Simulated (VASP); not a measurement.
MoSeS, 3 atoms in the cell. The cell holds a slab with vacuum, 3 atoms: a = 3.203 Å, b = 3.203 Å, c = 25.980 Å, α = 90.00°, β = 90.00°, γ = 120.00°. 

* Program: VASP 6.6.1
* Task: single point
* Functional: PBEsol
* Dispersion: D3(BJ)
* Potentials or basis: VASP PAW PBE potentials, release 64 (S, Mo_sv, Se)
* Cutoff: 400 eV
* k mesh: 12 × 12 × 1
* Occupations: gaussian, width 0.04 eV
* Spin: no spin polarisation
* Dipole correction: yes
* Further INCAR settings: ALGO = Normal; EDIFF = 1e-06; NBANDS = 20; NELMDL = -8

Potentials or basis: VASP PAW PBE potentials, release 64 (S, Mo_sv, Se).

Command:

```bash
$ cat potpaw_PBE.64/S/POTCAR potpaw_PBE.64/Mo_sv/POTCAR potpaw_PBE.64/Se/POTCAR > POTCAR
$ mpirun -np 1 vasp_std > vasp.out
```

Hardware: 1 thread of Intel Xeon 8481C (shared host).

Task: How long does it take, and how much memory?

Result: It took 110 s on 1 thread of Intel Xeon 8481C (shared host), peak memory 0.32 GiB. Counts: scf iterations 27, k points 19.
